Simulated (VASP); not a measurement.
A run of VASP 6.6.1:

Contents of INCAR:

```
PREC = Accurate
ENCUT = 600
EDIFF = 1E-6
ISMEAR = 0
SIGMA = 0.15
LREAL = F
LASPH = T
NELM = 120
ALGO = Normal
ISIF = 2
LWAVE = F
LCHARG = F
GGA = PE
NBANDS = 36
GGA_COMPAT = F
```

File KPOINTS:

```
regular mesh
0
Gamma
  4 4 2
```

Contents of POSCAR:

```
Zr3AlN3
1.0
    3.8621610368      0.0000000000      0.0000000000
   -1.9310805184      3.3447295714      0.0000000000
    0.0000000000      0.0000000000     10.5510801472
Zr Al N
3 1 3
Direct
    0.0000000000      0.0000000000      0.2501573286
    0.0000000000      0.0000000000      0.7498426714
    0.0000000000      0.0000000000      0.5000000000
    0.0000000000      0.0000000000      0.0000000000
    0.5000000000      0.0000000000      0.0000000000
    0.0000000000      0.5000000000      0.0000000000
    0.5000000000      0.5000000000      0.0000000000
```

Potentials or basis: VASP PAW PBE potentials, release 64 (Zr_sv, Al, N).

The run is started by

```bash
$ cat potpaw_PBE.64/Zr_sv/POTCAR potpaw_PBE.64/Al/POTCAR potpaw_PBE.64/N/POTCAR > POTCAR
$ mpirun -np 1 vasp_std > vasp.out
```

Hardware: 1 thread of Intel Xeon 8481C, on a shared host.

Task: Estimate the wall time of this run.

Result: It took 85 s on 1 thread of Intel Xeon 8481C, on a shared host, peak memory 0.29 GiB. Counts: scf iterations 17, k points 8.
